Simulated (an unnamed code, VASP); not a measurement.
## One calculation of BAsH2, two programs

INCAR

```
  PREC = Accurate
  ENCUT = 420
  EDIFF = 1E-6
  ISMEAR = 0
  SIGMA = 0.1
  LREAL = False
  LASPH = True
  NELM = 120
  ALGO = Normal
  ISIF = 2
  LWAVE = False
  LCHARG = False
  LDIPOL = True
  IDIPOL = 3
  DIPOL = 0.5 0.5 0.497
  GGA = PE
  IVDW = 12
  NBANDS = 13
  GGA_COMPAT = False
  NELMDL = -8
```

Contents of KPOINTS:

```
Automatic mesh
0
Gamma
  6 6 1
```

File POSCAR:

```
BAsH2
1.0
    3.3149900000      0.0000000000      0.0000000000
   -1.6574950000      2.8708655533      0.0000000000
    0.0000000000      0.0000000000     32.0000000000
B As H
1 1 2
Direct
    0.3333333333      0.6666666667      0.5105729167
    0.6666666667      0.3333333333      0.4894270833
    0.3333333333      0.6666666667      0.5465104167
    0.6666666667      0.3333333333      0.4425520833
```

Input for the unnamed code:

```yaml
crystal:
  lattice:
    - [3.31499, 0.0, 0.0]
    - [-1.657495, 2.8708655533, 0.0]
    - [0.0, 0.0, 32.0]
  atoms:
    - { symbol: B, position: [0.3333333333, 0.6666666667, 0.5105729167] }
    - { symbol: As, position: [0.6666666667, 0.3333333333, 0.4894270833] }
    - { symbol: H, position: [0.3333333333, 0.6666666667, 0.5465104167] }
    - { symbol: H, position: [0.6666666667, 0.3333333333, 0.4425520833] }
  periodic: [true, true, false]
basis:
  ecutwfc: 420
kpoints:
  mp_grid: { grid: [6, 6, 1] }
hamiltonian:
  xc: pbe
  dispersion: d3bj
scf:
  occupations: { method: gaussian, width: 0.1 }
output:
  forces: true
  stress: true
  eigenvalues: true
```

Alike in both runs: task single point; functional PBE; dispersion D3(BJ); k mesh 6 × 6 × 1; occupations gaussian, width 0.1 eV; no spin polarisation.

```csv
,VASP,unnamed code
version,VASP 6.6.1,unnamed code
potentials or method,"VASP PAW PBE potentials, release 64 (B, As, H)","scalar-relativistic, plane waves, PAW"
plane-wave cutoff (eV),420,420
valence electrons in the cell,10,20
```

The unnamed code gave:

```
gap on the k mesh at the Fermi level (eV) : 3.03
least direct gap on the mesh (eV)         : 3.03
rms of the force components (eV/Å)        : 0.741
```

Q: Estimate VASP's values.

A: gap on the k mesh at the Fermi level (eV): 3.02; least direct gap on the mesh (eV): 3.02; rms of the force components (eV/Å): 0.753.

Atom by atom the forces differ by 0.039 eV/Å (rms over components). VASP's potentials hold 10 valence electrons a cell and the unnamed code's 20, so a difference there can come from the potentials and not from the codes.

Run times:

|  | unnamed code | VASP |
| --- | --- | --- |
| wall time | 7.3 s | not given |
| run on | 1 thread | 1 core |
| processor | Arm Neoverse N1 | Intel Xeon 8259CL |
| launch command | `dft run input.yaml --threads 1 --pin off --max-ram 3072MiB --backend cpu --events-out ev --progress --plain --runs-dir out` | `mpirun -np 1 vasp_std > vasp.out` |

Each time is that of a single run on a host shared with other jobs, which can slow it. A run may also have computed things that aren't shown. The unnamed code was a development build.
